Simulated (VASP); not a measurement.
CoSn:

```
CELL_PARAMETERS angstrom
5.24604 0.00000 0.00000
-2.62302 4.54320 0.00000
0.00000 0.00000 4.18759
ATOMIC_POSITIONS crystal
Co 0.00000 0.50000 0.00000
Co 0.50000 0.50000 0.00000
Co 0.50000 0.00000 0.00000
Sn 0.66667 0.33333 0.50000
Sn 0.33333 0.66667 0.50000
Sn 0.00000 0.00000 0.00000
```

Base run:

* Program: VASP 6.6.1
* Functional: PBE
* Potentials or basis: VASP PAW PBE potentials, release 64 (Co, Sn_d)
* Cutoff: 600 eV
* k mesh: 5 × 5 × 5
* Occupations: gaussian, width 0.15 eV
* Spin: collinear spin, ferromagnetic start
* Starting moments: [1.24, 1.24, 1.24, 0.01, 0.01, 0.04] μB
* Fixed moment: 3.6 μB

Its results: pressure 7.7 GPa; site moments Co +1.12; Sn +0.02, +0.05 (each value once) μB.

**Question.** The run is repeated on the same cell with these changes: fixed moment from 3.6 μB to 1.8 μB; moments at the start from [1.24, 1.24, 1.24, 0.01, 0.01, 0.04] to [0.65, 0.65, 0.65, -0.01, -0.01, 0.01]. What comes out?

**Answer.** Pressure 5.1 GPa; site moments Co +0.59; Sn -0.01, +0.01 (each value once) μB.

Caveats: the cell stands under pressure; the total moment is fixed, so each spin has its own Fermi level and the state may be an excited one.

Cost: of two timed runs behind this (PBE single point; inputs of 6 atoms), the shorter took 6.2 min of wall time and the longer 6.7 min, on one MPI rank of virtual AMD Turin. Launch command: `mpirun -np 1 vasp_std > vasp.out`. The hosts were shared with other jobs.
